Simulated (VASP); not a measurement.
# TePt (wurtzite type) (P6_3mc) in VASP: relaxation of cell and atoms with PBE

Aim: the relaxation of cell and atoms of TePt (wurtzite type) with PBE.

Program: VASP 6.6.1. These are calculated values, not measurements. Logs are shortened: lines on timing, memory, paths and dates and some standing lists are left out, and cuts for length are marked.

## (1) The cell of the first run

The structure is hexagonal, space group P6_3mc (No. 186). The conventional cell has a = 4.477 Å, b = 4.477 Å, c = 7.297 Å, α = 90.00°, β = 90.00°, γ = 120.00°. Within 3.6 Å of Pt (site symmetry 3m) lie 4 Te at 2.74 Å. Within 3.6 Å of Te (site symmetry 3m) lie 4 Pt at 2.74 Å.

## (2) Relaxation of cell and atoms, PBE

INCAR reads:

```
  PREC = Accurate
  ENCUT = 600
  EDIFF = 1E-7
  ISMEAR = -1
  SIGMA = 0.03
  LREAL = False
  LASPH = True
  NELM = 100
  ALGO = Normal
  ISIF = 3
  LWAVE = False
  LCHARG = False
  GGA = PE
  IBRION = 2
  NSW = 100
  EDIFFG = -0.005
```

KPOINTS reads:

```
Automatic mesh
0
Gamma
  9 9 5
```

POSCAR reads:

```
TePt
1.0
    4.4767114002      0.0000000000      0.0000000000
   -2.2383557001      3.8769457980      0.0000000000
    0.0000000000      0.0000000000      7.2970395824
Pt Te
2 2
Direct
    0.3333333333      0.6666666667      0.0000000000
    0.6666666667      0.3333333333      0.5000000000
    0.3333333333      0.6666666667      0.3760000000
    0.6666666667      0.3333333333      0.8760000000
```

Potentials or basis: VASP PAW PBE potentials, release 64 (Pt, Te).

Command:

```sh
> cat potpaw_PBE.64/Pt/POTCAR potpaw_PBE.64/Te/POTCAR > POTCAR
> mpirun -np 1 vasp_std > vasp.out
```

OUTCAR:

```text
PREC = Accurate
   ENCUT = 600
   EDIFF = 1E-7
   ISMEAR = -1
   LREAL = False
   LASPH = True
   NELM = 100
   ISIF = 3
   GGA = PE
   IBRION = 2
   NSW = 100
   EDIFFG = -0.005

 ion  position               nearest neighbor table
   1  0.333  0.667  0.000-   4 2.74   4 2.74   4 2.74   3 2.74
   2  0.667  0.333  0.500-   3 2.74   3 2.74   3 2.74   4 2.74
   3  0.333  0.667  0.376-   2 2.74   2 2.74   2 2.74   1 2.74
   4  0.667  0.333  0.876-   1 2.74   1 2.74   1 2.74   2 2.74

  LATTYP: Found a hexagonal cell.
 ALAT       =     4.4767114002
 C/A-ratio  =     1.6300000000

  Lattice vectors:

 A1 = (   4.4767114002,   0.0000000000,   0.0000000000)
 A2 = (  -2.2383557001,   3.8769457980,   0.0000000000)
 A3 = (   0.0000000000,   0.0000000000,   7.2970395824)

Analysis of symmetry for initial positions (statically):
=====================================================================
 Subroutine PRICEL returns:
 Original cell was already a primitive cell.

 Routine SETGRP: Setting up the symmetry group for a
 hexagonal supercell.

 Subroutine GETGRP returns: Found 12 space group operations
 (whereof  6 operations were pure point group operations)
 out of a pool of 24 trial point group operations.

The static configuration has the point symmetry C_3v.
 The point group associated with its full space group is C_6v.

Analysis of symmetry for dynamics (positions and initial velocities):
=====================================================================
 Subroutine PRICEL returns:
 Original cell was already a primitive cell.

 Routine SETGRP: Setting up the symmetry group for a
 hexagonal supercell.

 Subroutine GETGRP returns: Found 12 space group operations
 (whereof  6 operations were pure point group operations)
 out of a pool of 24 trial point group operations.

The dynamic configuration has the point symmetry C_3v.
 The point group associated with its full space group is C_6v.

 Subroutine INISYM returns: Found 12 space group operations
 (whereof  6 operations are pure point group operations),
 and found     1 'primitive' translations

----------------------------------------------------------------------------------------

                                     Primitive cell

  volume of cell :     126.6472

  direct lattice vectors                    reciprocal lattice vectors
     4.476711400  0.000000000  0.000000000     0.223378259  0.128967498  0.000000000
    -2.238355700  3.876945798  0.000000000     0.000000000  0.257934996  0.000000000
     0.000000000  0.000000000  7.297039582     0.000000000  0.000000000  0.137041877

  length of vectors
     4.476711400  4.476711400  7.297039582     0.257934996  0.257934996  0.137041877

  position of ions in fractional coordinates (direct lattice)
     0.333333333  0.666666667  0.000000000
     0.666666667  0.333333333  0.500000000
     0.333333333  0.666666667  0.376000000
     0.666666667  0.333333333  0.876000000

  ion indices of the primitive-cell ions
   primitive index   ion index
                 1           1
                 2           2
                 3           3
                 4           4

----------------------------------------------------------------------------------------

 KPOINTS: Automatic mesh

Automatic generation of k-mesh.
 Grid dimensions read from file:
 generate k-points for:    9    9    5

 Generating k-lattice:

  Cartesian coordinates                     Fractional coordinates (reciprocal lattice)
     0.024819807  0.014329722  0.000000000     0.111111111  0.000000000  0.000000000
     0.000000000  0.028659444  0.000000000     0.000000000  0.111111111  0.000000000
     0.000000000  0.000000000  0.027408375     0.000000000  0.000000000  0.200000000

  Length of vectors
     0.028659444  0.028659444  0.027408375

  Shift w.r.t. Gamma in fractional coordinates (k-lattice)
     0.000000000  0.000000000  0.000000000

 Subroutine IBZKPT returns following result:
 ===========================================

 Found     36 irreducible k-points:

 Following reciprocal coordinates:
            Coordinates               Weight
  0.000000  0.000000  0.000000      1.000000
  0.111111 -0.000000  0.000000      6.000000
  0.222222 -0.000000  0.000000      6.000000
  0.333333  0.000000  0.000000      6.000000
  0.444444 -0.000000  0.000000      6.000000
  0.111111  0.111111  0.000000      6.000000
[... 16 lines left out ...]
  0.333333  0.222222  0.200000     24.000000
  0.333333  0.333333  0.200000      4.000000
 [... further k-points ...]
   k-points           NKPTS =     36   k-points in BZ     NKDIM =     36   number of bands    NBANDS=     20
   number of dos      NEDOS =    301   number of ions     NIONS =      4
   total plane-waves  NPLWV =  77760
   dimension x,y,z NGX =    36 NGY =   36 NGZ =   60
   dimension x,y,z NGXF=    72 NGYF=   72 NGZF=  120
   ions per type =               2   2
   NGX,Y,Z   is equivalent  to a cutoff of  13.37, 13.37, 13.67 a.u.
   NGXF,Y,Z  is equivalent  to a cutoff of  26.74, 26.74, 27.34 a.u.
 SYSTEM =  unknown system
   PREC   = accura    normal or accurate (medium, high low for compatibility)
   ISTART =      0    job   : 0-new  1-cont  2-samecut
   ICHARG =      2    charge: 1-file 2-atom 10-const
   ISPIN  =      1    spin polarized calculation?
   LNONCOLLINEAR =      F non collinear calculations
   LSORBIT =      F    spin-orbit coupling
   LASPH  =      T    aspherical Exc in radial PAW
   ENCUT  =  600.0 eV  44.10 Ry    6.64 a.u.   8.94  8.94 14.57*2*pi/ulx,y,z
   NELM   =    100;   NELMIN=  2; NELMDL= -5     # of ELM steps
   EDIFF  = 0.1E-06   stopping-criterion for ELM
   LREAL  =      F    real-space projection
   EDIFFG = -.5E-02   stopping-criterion for IOM
   NSW    =    100    number of steps for IOM
   IBRION =      2    ionic relax: 0-MD 1-quasi-New 2-CG
   NFREE  =      1    steps in history (QN), initial steepest desc. (CG)
   ISIF   =      3    stress and relaxation
   ISYM   =      2    0-nonsym 1-usesym 2-fastsym
   POTIM  = 0.5000    time-step for ionic-motion
   TEBEG  =    0.0;   TEEND  =   0.0 temperature during run
   PSTRESS=    0.0 pullay stress
   NELECT =      32.0000    total number of electrons
   NUPDOWN=      -1.0000    fix difference up-down
   EMIN   =  10.00;   EMAX   =-10.00  energy-range for DOS
   EFERMI =   0.00;   METHOD = LEGACY
   ISMEAR =    -1;   SIGMA  =   0.03  broadening in eV -4-tet -1-fermi 0-gaus
   EFERMI_NEDOS =   21; number of points for ismear=-14 and -15
   IALGO  =     38    algorithm
   IMIX   =      4    mixing-type and parameters
     AMIX     =   0.40;   BMIX     =  1.00
     AMIX_MAG =   1.60;   BMIX_MAG =  1.00
  volume/ion in A,a.u.               =      31.66       213.66
  Fermi-wavevector in a.u.,A,eV,Ry     =   1.034967  1.955803 14.573959  1.071156
  Thomas-Fermi vector in A             =   2.169287
   LORBIT       =      0    0 simple, 1 ext, 2 COOP (PROOUT), +10 PAW based schemes
   GGA     = PE    functional components
   LHFCALC =     F    Hartree Fock is set to
   AEXX    =    0.0000 exact exchange contribution
   IVDW    =     0    specifies the selected vdW correction
   LEPSILON=     F    determine dielectric tensor
   LRPA    =     F    only Hartree local field effects (RPA)
 conjugate gradient relaxation of ions
 non-spin polarized calculation
  energy-cutoff  :      600.00
  volume of cell :      126.65
 maximum number of plane-waves:      4254
 NGX is ok and might be reduce to    36
   NGX = 17   NGY = 17   NGZ = 29

--------------------------------------- Ionic step        1  -------------------------------------------

 number of electron      31.9999999 magnetization

 Free energy of the ion-electron system (eV)
  ---------------------------------------------------
  ext. energy  EPLUGINS =         0.00000000
  ---------------------------------------------------
  free energy    TOTEN  =       -18.36212847 eV

  energy without entropy =      -18.35171976  energy(sigma->0) =      -18.35692412

 E-fermi :   4.5195     XC(G=0):  -9.0834

 val. band max:        4.4964443337   @ k =   0.4444   0.1111   0.0000
 cond. band min:       4.5603047460   @ k =   0.4444  -0.0000   0.4000
 fundamental gap:      0.0638604123
 Fermi energy:         4.5195238235

 k-point     1 :       0.0000    0.0000    0.0000
  band No.  band energies     occupation
      1      -7.5390      2.00000
      2      -6.9112      2.00000
      3      -0.2643      2.00000
      4       0.4071      2.00000
      5       0.4071      2.00000
      6       0.4080      2.00000
[... 12 lines left out ...]
     19       6.4873      0.00000
[... 513 lines left out ...]
      4      -0.1401      2.00000
      5       0.3762      2.00000
      6       0.7417      2.00000
[... 12 lines left out ...]
     19       8.8653      0.00000
     20       8.8653      0.00000

 [... further k-points ...]
[... 5 lines left out ...]
  --------------------------------------------------------------------------------------
  -------------------------------------------------------------------------------------
  Total       -6.2643708     -6.2643708     -6.6946838     -0.0000000     -0.0000000      0.0000000
  in kB      -79.2487661    -79.2487661    -84.6925331     -0.0000000     -0.0000000      0.0000000
  external PRESSURE =     -81.0633551 kB  Pullay stress =       0.0000000 kB
[... 23 lines left out ...]
  energy  without entropy=      -18.3517197626  energy(sigma->0) =      -18.35692412

--------------------------------------- Ionic step        2  -------------------------------------------

 number of electron      32.0000002 magnetization

 E-fermi :   7.4608     XC(G=0): -10.2431

 val. band max:        7.4595802225   @ k =   0.1111   0.1111   0.2000
 cond. band min:       7.4817964374   @ k =   0.0000   0.0000   0.4000
 fundamental gap:      0.0222162149
 Fermi energy:         7.4608008437

 k-point     1 :       0.0000    0.0000    0.0000
  band No.  band energies     occupation
      1      -6.0561      2.00000
      2      -4.9860      2.00000
      3       1.3030      2.00000
      4       1.9680      2.00000
      5       1.9836      2.00000
      6       1.9836      2.00000
[... 12 lines left out ...]
     19      10.4153      0.00000
[... 513 lines left out ...]
      4       1.5178      2.00000
      5       1.8803      2.00000
      6       2.4482      2.00000
[... 12 lines left out ...]
     19      12.2418      0.00000
     20      12.9508      0.00000

 [... further k-points ...]
[... 5 lines left out ...]
  --------------------------------------------------------------------------------------
  -------------------------------------------------------------------------------------
  Total        6.7770926      6.7770926      7.1963519      0.0000000      0.0000000      0.0000000
  in kB      109.1331459    109.1331459    115.8845796      0.0000000      0.0000000      0.0000000
  external PRESSURE =     111.3836238 kB  Pullay stress =       0.0000000 kB
[... 57 lines left out ...]
  FREE ENERGIE OF THE ION-ELECTRON SYSTEM (eV)
  ---------------------------------------------------
  free  energy   TOTEN  =       -18.8459262674 eV

  energy  without entropy=      -18.8362837596  energy(sigma->0) =      -18.84110501

[... ionic steps 4 to 21 ...]

--------------------------------------- Ionic step       22  -------------------------------------------

 number of electron      32.0000001 magnetization

------------------------ aborting loop because EDIFF is reached ----------------------------------------

  FORCE on cell =-STRESS in cart. coord.  units (eV):
  Direction    XX          YY          ZZ          XY          YZ          ZX
  --------------------------------------------------------------------------------------
  -------------------------------------------------------------------------------------
  Total        0.0338704      0.0338704      0.0085317     -0.0000000      0.0000000      0.0000000
  in kB        0.4997518      0.4997518      0.1258843     -0.0000000      0.0000000      0.0000000
  external PRESSURE =       0.3751293 kB  Pullay stress =       0.0000000 kB
[... 61 lines left out ...]
  energy  without entropy=      -18.8618861085  energy(sigma->0) =      -18.86584716

--------------------------------------- Ionic step       24  -------------------------------------------

 number of electron      32.0000001 magnetization

 Free energy of the ion-electron system (eV)
  ---------------------------------------------------
  ext. energy  EPLUGINS =         0.00000000
  ---------------------------------------------------
  free energy    TOTEN  =       -18.86987338 eV

  energy without entropy =      -18.86208985  energy(sigma->0) =      -18.86598161

 E-fermi :   6.2576     XC(G=0):  -9.8342

 val. band max:        6.1954107620   @ k =   0.3333   0.2222   0.4000
 cond. band min:       6.2626129364   @ k =   0.2222  -0.0000   0.2000
 fundamental gap:      0.0672021744
 Fermi energy:         6.2576135323

 k-point     1 :       0.0000    0.0000    0.0000
  band No.  band energies     occupation
      1      -6.6038      2.00000
      2      -5.8396      2.00000
      3       0.4523      2.00000
      4       1.1766      2.00000
      5       1.5289      2.00000
      6       1.5289      2.00000
[... 12 lines left out ...]
     19       8.7861      0.00000
[... 513 lines left out ...]
      4       0.9391      2.00000
      5       1.0935      2.00000
      6       1.6198      2.00000
[... 12 lines left out ...]
     19      10.4961      0.00000
     20      11.0081      0.00000

 [... further k-points ...]
[... 5 lines left out ...]
  --------------------------------------------------------------------------------------
  -------------------------------------------------------------------------------------
  Total       -0.0012070     -0.0012070      0.0040308      0.0000000     -0.0000000      0.0000000
  in kB       -0.0177998     -0.0177998      0.0594441      0.0000000     -0.0000000      0.0000000
  external PRESSURE =       0.0079482 kB  Pullay stress =       0.0000000 kB
[... 19 lines left out ...]
  FREE ENERGIE OF THE ION-ELECTRON SYSTEM (eV)
  ---------------------------------------------------
  free  energy   TOTEN  =       -18.8698733779 eV

  energy  without entropy=      -18.8620898506  energy(sigma->0) =      -18.86598161

 reached required accuracy - stopping structural energy minimisation
```

It took 19 min on 1 thread of Intel Xeon Platinum 8259CL at 2.50GHz (Skylake/Cascade Lake), shared host; peak memory 0.35 GiB.

Results:

| Property | Result |
| --- | --- |
| Free energy | -18.8699 eV |
| Relaxed volume | 27.16 Å³/atom |
| Relaxed cell | a = 4.114 Å, b = 4.114 Å, c = 7.412 Å, α = 90.00°, β = 90.00°, γ = 120.00° |
| Space group after relaxing (to 0.05 Å) | P6_3mc (No. 186) |
| Energy gained by relaxing | 126.9 meV/atom |
| Ionic steps | 24 |
| Pressure after relaxing | 0.0 GPa |
| Band gap on the k mesh | zero (band 16 reaches 7.82 eV, above the bottom of band 17 at 5.45 eV) |

Step by step:
```tsv
step	energy change (eV)	largest force (eV/Å)	pressure (GPa)	volume (Å³)
1	0.0000	0.0499	-8.11	126.65
2	-0.1484	0.0408	11.14	99.49
3	-0.4838	0.0309	-0.16	110.40
4	-0.4839	0.0295	0.08	110.09
5	-0.4840	0.0043	-0.07	110.28
6	-0.4840	0.0106	-0.03	110.23
7	-0.4840	0.0099	-0.03	110.23
8	-0.4840	0.0040	0.01	110.18
9	-0.4840	0.0021	0.01	110.16
10	-0.4841	0.0030	0.02	110.15
11	-0.4841	0.0059	0.04	110.14
12	-0.4843	0.0119	0.06	110.10
13	-0.4848	0.0241	0.09	110.02
14	-0.4865	0.0472	0.15	109.87
15	-0.4914	0.0774	0.22	109.52
16	-0.5050	0.0785	0.22	108.73
17	-0.4536	0.0361	-0.07	106.72
18	-0.5076	0.0198	0.17	108.43
19	-0.5076	0.0142	0.11	108.47
20	-0.5076	0.0144	0.12	108.46
21	-0.5077	0.0117	0.10	108.50
22	-0.5077	0.0038	0.04	108.59
23	-0.5077	0.0121	-0.08	108.77
24	-0.5077	0.0011	0.00	108.64
```

Final structure:
```
CELL_PARAMETERS angstrom
4.11409 0.00000 0.00000
-2.05705 3.56291 0.00000
0.00000 0.00000 7.41163
ATOMIC_POSITIONS crystal
Pt 0.33333 0.66667 0.01064
Pt 0.66667 0.33333 0.51064
Te 0.33333 0.66667 0.36536
Te 0.66667 0.33333 0.86536
```

Levels at points of the mesh, in eV from the Fermi level:
| k point | band 14 | band 15 | band 16 | band 17 | band 18 | band 19 |
| --- | --- | --- | --- | --- | --- | --- |
| (0.00, 0.00, 0.00) | 0.89 | 0.89 | 1.56 | 2.13 | 2.53 | 2.53 |

Caveat: spin-orbit coupling is left out, which moves the levels of the heavy elements.
